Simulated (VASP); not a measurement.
# GaN (P6_3mc) in VASP: single point with PBE

Aim: the single point of GaN with PBE.

Everything below comes from runs of VASP 6.6.1. Logs are shortened: lines on timing, memory, paths and dates and some standing lists are left out, and cuts for length are marked.

## 1. The cell of the first run

It takes space group P6_3mc (No. 186, hexagonal). The conventional cell has a = 3.218 Å, b = 3.218 Å, c = 5.243 Å, α = 90.00°, β = 90.00°, γ = 120.00°. Within 2.6 Å of Ga (site symmetry 3m) lie 4 N at 1.97 to 1.98 Å. Within 2.6 Å of N (site symmetry 3m) lie 4 Ga at 1.97 to 1.98 Å.

## 2. Single point, PBE

Input file INCAR:

```
SYSTEM = GaN
  ALGO = Normal
  EDIFF = 1E-6
  ENCUT = 520
  GGA = PE
  ISIF = 2
  ISMEAR = 0
  LASPH = .TRUE.
  LCHARG = .FALSE.
  LREAL = Auto
  LWAVE = .FALSE.
  NBANDS = 86
  NELM = 80
  PREC = Accurate
  SIGMA = 0.01
```

Input file KPOINTS:

```
k-points
0
G
  3 3 3
  0 0 0
```

Input file POSCAR:

```
GaN
1.0
    0.0000000000      0.0000000000      5.2431684049
    3.2183708151      5.5743817694      0.0000000000
   -6.4367416303      0.0000000000      0.0000000000
Ga N
8 8
Direct
    0.4991348624      0.1666666667      0.3333333333
    0.4991348624      0.1666666667      0.8333333333
    0.4991348624      0.6666666667      0.3333333333
    0.4991348624      0.6666666667      0.8333333333
    0.9991348624      0.3333333333      0.6666666667
    0.9991348624      0.3333333333      0.1666666667
    0.9991348624      0.8333333333      0.6666666667
    0.9991348624      0.8333333333      0.1666666667
    0.8758651376      0.1666666667      0.3333333333
    0.8758651376      0.1666666667      0.8333333333
    0.8758651376      0.6666666667      0.3333333333
    0.8758651376      0.6666666667      0.8333333333
    0.3758651376      0.3333333333      0.6666666667
    0.3758651376      0.3333333333      0.1666666667
    0.3758651376      0.8333333333      0.6666666667
    0.3758651376      0.8333333333      0.1666666667
```

Potentials or basis: VASP PAW PBE potentials, release 64 (Ga_d, N).

The run is started by

```sh
> cat potpaw_PBE.64/Ga_d/POTCAR potpaw_PBE.64/N/POTCAR > POTCAR
> mpirun -np 1 vasp_std > vasp.out
```

OUTCAR:

```text
SYSTEM = GaN
   EDIFF = 1E-6
   ENCUT = 520
   GGA = PE
   ISIF = 2
   ISMEAR = 0
   LASPH = .TRUE.
   LREAL = Auto
   NELM = 80
   PREC = Accurate

 ion  position               nearest neighbor table
   1  0.499  0.167  0.333-  14 1.97  16 1.97  13 1.97   9 1.98
   2  0.499  0.167  0.833-  13 1.97  15 1.97  14 1.97  10 1.98
   3  0.499  0.667  0.333-  16 1.97  14 1.97  15 1.97  11 1.98
   4  0.499  0.667  0.833-  15 1.97  13 1.97  16 1.97  12 1.98
   5  0.999  0.333  0.667-  10 1.97  12 1.97   9 1.97  13 1.98
   6  0.999  0.333  0.167-   9 1.97  11 1.97  10 1.97  14 1.98
[... 8 lines left out ...]
  15  0.376  0.833  0.667-   4 1.97   2 1.97   3 1.97   7 1.98
  16  0.376  0.833  0.167-   3 1.97   1 1.97   4 1.97   8 1.98

  LATTYP: Found a hexagonal cell.
 ALAT       =     6.4367416302
 C/A-ratio  =     0.8145687222

  Lattice vectors:

 A1 = (   3.2183708151,   5.5743817694,   0.0000000000)
 A2 = (  -6.4367416303,   0.0000000000,   0.0000000000)
 A3 = (   0.0000000000,   0.0000000000,   5.2431684049)

Analysis of symmetry for initial positions (statically):
=====================================================================
 Subroutine PRICEL returns following result:

  LATTYP: Found a hexagonal cell.
 ALAT       =     3.2183708151
 C/A-ratio  =     1.6291374444

  Lattice vectors:

 A1 = (   1.6091854076,   2.7871908847,   0.0000000000)
 A2 = (  -3.2183708151,   0.0000000000,   0.0000000000)
 A3 = (   0.0000000000,   0.0000000000,   5.2431684049)

   4 primitive cells build up your supercell.

 Routine SETGRP: Setting up the symmetry group for a
 hexagonal supercell.

 Subroutine GETGRP returns: Found 12 space group operations
 (whereof  6 operations were pure point group operations)
 out of a pool of 24 trial point group operations.

The static configuration has the point symmetry C_3v.
 The point group associated with its full space group is C_6v.

Analysis of symmetry for dynamics (positions and initial velocities):
=====================================================================
 Subroutine PRICEL returns following result:

  LATTYP: Found a hexagonal cell.
 ALAT       =     3.2183708151
 C/A-ratio  =     1.6291374444

  Lattice vectors:

 A1 = (   1.6091854076,   2.7871908847,   0.0000000000)
 A2 = (  -3.2183708151,   0.0000000000,   0.0000000000)
 A3 = (   0.0000000000,   0.0000000000,   5.2431684049)

   4 primitive cells build up your supercell.

 Routine SETGRP: Setting up the symmetry group for a
 hexagonal supercell.

 Subroutine GETGRP returns: Found 12 space group operations
 (whereof  6 operations were pure point group operations)
 out of a pool of 24 trial point group operations.

The dynamic configuration has the point symmetry C_3v.
 The point group associated with its full space group is C_6v.

 Subroutine INISYM returns: Found 12 space group operations
 (whereof  6 operations are pure point group operations),
 and found     4 'primitive' translations

----------------------------------------------------------------------------------------

                                     Primitive cell

  volume of cell :      47.0323

  direct lattice vectors                    reciprocal lattice vectors
     1.609185408  2.787190885  0.000000000     0.000000000  0.358784181  0.000000000
    -3.218370815  0.000000000  0.000000000    -0.310716216  0.179392091  0.000000000
     0.000000000  0.000000000  5.243168405     0.000000000  0.000000000  0.190724372

  length of vectors
     3.218370815  3.218370815  5.243168405     0.358784181  0.358784181  0.190724372

  position of ions in fractional coordinates (direct lattice)
     0.333333333  0.666666667  0.499134862
     0.666666667  0.333333333  0.999134862
     0.333333333  0.666666667  0.875865138
     0.666666667  0.333333333  0.375865138

  ion indices of the primitive-cell ions
   primitive index   ion index
                 1           1
                 2           6
                 3           9
                 4          14

----------------------------------------------------------------------------------------

 KPOINTS: k-points

Automatic generation of k-mesh.
 Grid dimensions read from file:
 generate k-points for:    3    3    3

 Generating k-lattice:

  Cartesian coordinates                     Fractional coordinates (reciprocal lattice)
     0.000000000  0.000000000  0.063574791     0.333333333  0.000000000  0.000000000
     0.000000000  0.059797364  0.000000000     0.000000000  0.333333333  0.000000000
    -0.051786036  0.029898682  0.000000000     0.000000000  0.000000000  0.333333333

  Length of vectors
     0.063574791  0.059797364  0.059797364

  Shift w.r.t. Gamma in fractional coordinates (k-lattice)
     0.000000000  0.000000000  0.000000000

 Subroutine IBZKPT returns following result:
 ===========================================

 Found      6 irreducible k-points:

 Following reciprocal coordinates:
            Coordinates               Weight
  0.000000  0.000000  0.000000      1.000000
  0.333333  0.000000  0.000000      2.000000
  0.000000  0.333333  0.000000      6.000000
  0.333333  0.333333  0.000000     12.000000
  0.000000  0.333333  0.333333      2.000000
  0.333333  0.333333  0.333333      4.000000
   k-points           NKPTS =      6   k-points in BZ     NKDIM =      6   number of bands    NBANDS=     86
   number of dos      NEDOS =    301   number of ions     NIONS =     16
   total plane-waves  NPLWV =  92160
   dimension x,y,z NGX =    40 NGY =   48 NGZ =   48
   dimension x,y,z NGXF=    80 NGYF=   96 NGZF=   96
   ions per type =               8   8
   NGX,Y,Z   is equivalent  to a cutoff of  12.68, 12.40, 12.40 a.u.
   NGXF,Y,Z  is equivalent  to a cutoff of  25.37, 24.79, 24.79 a.u.
 SYSTEM =  GaN
   PREC   = accura    normal or accurate (medium, high low for compatibility)
   ISTART =      0    job   : 0-new  1-cont  2-samecut
   ICHARG =      2    charge: 1-file 2-atom 10-const
   ISPIN  =      1    spin polarized calculation?
   LNONCOLLINEAR =      F non collinear calculations
   LSORBIT =      F    spin-orbit coupling
   LASPH  =      T    aspherical Exc in radial PAW
   ENCUT  =  520.0 eV  38.22 Ry    6.18 a.u.   9.75 11.97 11.97*2*pi/ulx,y,z
   NELM   =     80;   NELMIN=  2; NELMDL= -5     # of ELM steps
   EDIFF  = 0.1E-05   stopping-criterion for ELM
   LREAL  =      T    real-space projection
   EDIFFG = 0.1E-04   stopping-criterion for IOM
   NSW    =      0    number of steps for IOM
   IBRION =     -1    ionic relax: 0-MD 1-quasi-New 2-CG
   NFREE  =      0    steps in history (QN), initial steepest desc. (CG)
   ISIF   =      2    stress and relaxation
   ISYM   =      2    0-nonsym 1-usesym 2-fastsym
   POTIM  = 0.5000    time-step for ionic-motion
   TEBEG  =    0.0;   TEEND  =   0.0 temperature during run
   PSTRESS=    0.0 pullay stress
   NELECT =     144.0000    total number of electrons
   NUPDOWN=      -1.0000    fix difference up-down
   EMIN   =  10.00;   EMAX   =-10.00  energy-range for DOS
   EFERMI =   0.00;   METHOD = LEGACY
   ISMEAR =     0;   SIGMA  =   0.01  broadening in eV -4-tet -1-fermi 0-gaus
   EFERMI_NEDOS =   21; number of points for ismear=-14 and -15
   IALGO  =     38    algorithm
   IMIX   =      4    mixing-type and parameters
     AMIX     =   0.40;   BMIX     =  1.00
     AMIX_MAG =   1.60;   BMIX_MAG =  1.00
  volume/ion in A,a.u.               =      11.76        79.35
  Fermi-wavevector in a.u.,A,eV,Ry     =   1.497534  2.829930 30.512550  2.242609
  Thomas-Fermi vector in A             =   2.609410
   LORBIT       =      0    0 simple, 1 ext, 2 COOP (PROOUT), +10 PAW based schemes
   GGA     = PE    functional components
   LHFCALC =     F    Hartree Fock is set to
   AEXX    =    0.0000 exact exchange contribution
   IVDW    =     0    specifies the selected vdW correction
   LEPSILON=     F    determine dielectric tensor
   LRPA    =     F    only Hartree local field effects (RPA)
 non-spin polarized calculation
 Gauss-broadening in eV      SIGMA  =   0.01
  energy-cutoff  :      520.00
  volume of cell :      188.13
 maximum number of plane-waves:      5076
 NGX is ok and might be reduce to    40
   NGX = 19   NGY = 23   NGZ = 23

 number of electron     143.9999826 magnetization

 Free energy of the ion-electron system (eV)
  ---------------------------------------------------
  ext. energy  EPLUGINS =         0.00000000
  ---------------------------------------------------
  free energy    TOTEN  =       -97.28573749 eV

  energy without entropy =      -97.28573749  energy(sigma->0) =      -97.28573749

 E-fermi :   5.1272     XC(G=0): -11.5140

 val. band max:        5.0133396789   @ k =   0.0000   0.0000   0.0000
 cond. band min:       6.7273959075   @ k =   0.0000   0.0000   0.0000
 fundamental gap:      1.7140562286
 Fermi energy:         5.1272099858

 k-point     1 :       0.0000    0.0000    0.0000
  band No.  band energies     occupation
      1     -10.7234      2.00000
      2      -9.9078      2.00000
      3      -9.9078      2.00000
      4      -9.9078      2.00000
      5      -9.9008      2.00000
      6      -9.7560      2.00000
[... 76 lines left out ...]
     83      10.9901      0.00000
     84      13.3578      0.00000

 k-point     2 :       0.3333    0.0000    0.0000
  band No.  band energies     occupation
      1     -10.4471      2.00000
      2     -10.0198      2.00000
      3      -9.8345      2.00000
      4      -9.8345      2.00000
      5      -9.8345      2.00000
      6      -9.7588      2.00000
[... 76 lines left out ...]
     83      12.4162      0.00000
     84      12.6992      0.00000

 k-point     3 :       0.0000    0.3333    0.0000
  band No.  band energies     occupation
      1     -10.4853      2.00000
      2     -10.0635      2.00000
      3      -9.8965      2.00000
      4      -9.8965      2.00000
      5      -9.8468      2.00000
      6      -9.7753      2.00000
[... 76 lines left out ...]
     83      11.6491      0.00000
     84      13.0509      0.00000

 k-point     4 :       0.3333    0.3333    0.0000
  band No.  band energies     occupation
      1     -10.2537      2.00000
      2      -9.9406      2.00000
      3      -9.9276      2.00000
      4      -9.8255      2.00000
      5      -9.8255      2.00000
      6      -9.7981      2.00000
[... 76 lines left out ...]
     83      12.3418      0.00000
     84      12.5729      0.00000

 k-point     5 :       0.0000    0.3333    0.3333
  band No.  band energies     occupation
      1     -10.1561      2.00000
      2     -10.1561      2.00000
      3     -10.1561      2.00000
      4      -9.7897      2.00000
      5      -9.7897      2.00000
      6      -9.7889      2.00000
[... 76 lines left out ...]
     83      12.5399      0.00000
     84      12.5401      0.00000

 k-point     6 :       0.3333    0.3333    0.3333
  band No.  band energies     occupation
      1     -10.0054      2.00000
      2     -10.0054      2.00000
      3     -10.0054      2.00000
      4      -9.8231      2.00000
      5      -9.8231      2.00000
      6      -9.8231      2.00000
[... 76 lines left out ...]
     83      12.1956      0.00000
     84      12.1956      0.00000
 [bands above 84 left out]

------------------------ aborting loop because EDIFF is reached ----------------------------------------

  FORCE on cell =-STRESS in cart. coord.  units (eV):
  Direction    XX          YY          ZZ          XY          YZ          ZX
  --------------------------------------------------------------------------------------
  -------------------------------------------------------------------------------------
  Total       -0.0109884     -0.0109884     -0.0305773      0.0000000      0.0000000     -0.0000000
  in kB       -0.0935810     -0.0935810     -0.2604071      0.0000000      0.0000000     -0.0000000
  external PRESSURE =      -0.1491897 kB  Pullay stress =       0.0000000 kB

 VOLUME and BASIS-vectors are now :
 -----------------------------------------------------------------------------
  energy-cutoff  :      520.00
  volume of cell :      188.13
      direct lattice vectors                 reciprocal lattice vectors
     0.000000000  0.000000000  5.243168405     0.000000000  0.000000000  0.190724372
     3.218370815  5.574381769  0.000000000     0.000000000  0.179392091  0.000000000
    -6.436741630  0.000000000  0.000000000    -0.155358108  0.089696045  0.000000000

 POSITION                                       TOTAL-FORCE (eV/Angst)
 -----------------------------------------------------------------------------------
     -1.60919      0.92906      2.61705         0.000000     -0.000000      0.001004
     -4.82756      0.92906      2.61705         0.000000      0.000000      0.001004
      0.00000      3.71625      2.61705        -0.000000      0.000000      0.001004
     -3.21837      3.71625      2.61705        -0.000000      0.000000      0.001004
     -3.21837      1.85813      5.23863         0.000000     -0.000000      0.001004
     -0.00000      1.85813      5.23863         0.000000     -0.000000      0.001004
[... 8 lines left out ...]
     -1.60919      4.64532      1.97072        -0.000000     -0.000000     -0.001004
      1.60919      4.64532      1.97072        -0.000000      0.000000     -0.001004
 -----------------------------------------------------------------------------------
    total drift:                                0.000045     -0.000002      0.006144

  FREE ENERGIE OF THE ION-ELECTRON SYSTEM (eV)
  ---------------------------------------------------
  free  energy   TOTEN  =       -97.2857374851 eV

  energy  without entropy=      -97.2857374851  energy(sigma->0) =      -97.28573749
```

Wall time 2.4 min (1 thread of Intel Xeon 6975P-C (Granite Rapids), shared host); peak memory 0.3 GiB.

Results:

| Property | Result |
| --- | --- |
| Free energy | -97.2857 eV |
| Pressure | 0.0 GPa |
| Band gap on the k mesh | 1.71 eV |
